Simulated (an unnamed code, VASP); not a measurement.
## LuF4: VASP beside the unnamed code

```
CELL_PARAMETERS angstrom
3.22831 1.86386 2.13357
-3.22831 1.86386 2.13357
0.00000 -3.72773 2.13357
ATOMIC_POSITIONS crystal
Lu 0.24958 0.24958 0.24958
F 0.91141 0.91141 0.91141
F 0.32272 0.76956 0.32272
F 0.32272 0.32272 0.76956
F 0.76956 0.32272 0.32272
```

Alike in both runs: functional PBE; k mesh 6 × 6 × 6; occupations gaussian, width 0.1 eV; no spin polarisation.

The unnamed code relaxed the structure, and its values are those at the end. VASP's run is a single point on that final structure, the one shown.

|  | VASP | unnamed code |
| --- | --- | --- |
| version | VASP 6.6.1 | unnamed code |
| potentials or method | VASP PAW PBE potentials, release 64 (Lu, F_h) | scalar-relativistic, plane waves, PAW |
| plane-wave cutoff (eV) | 1350 | 420 |
| valence electrons in the cell | 53 | 53 |

```csv
,VASP,unnamed code,unnamed code less VASP
gap on the k mesh at the Fermi level (eV),none,none,-
pressure (GPa),-1.0,0.0,+0.97
rms of the force components (eV/Å),0.035,0.006,-0.0289
```

A gap of «none» marks a metal or a gap that the smearing closes. The functional is the same, so the differences come from potentials, cutoffs and numerics.

Spin-orbit coupling is off throughout.

Run times:

|  | VASP | unnamed code |
| --- | --- | --- |
| wall time | not given | 134 s |
| run on | 1 core | 1 thread |
| processor | Intel Xeon Platinum 8259CL (Skylake/Cascade Lake) | Intel Xeon at 2.7 GHz |
| launch command | `mpirun -np 1 vasp_std > vasp.out` | `dft run input.yaml --threads 1 --pin off --max-ram 2560MiB --backend cpu --events-out ev --progress --plain --runs-dir out` |

Each time is that of a single run on a host shared with other jobs, which can slow it. The unnamed code's time covers its whole relaxation, of 12 steps. The unnamed code was a development build. These times show the scale of the cost.
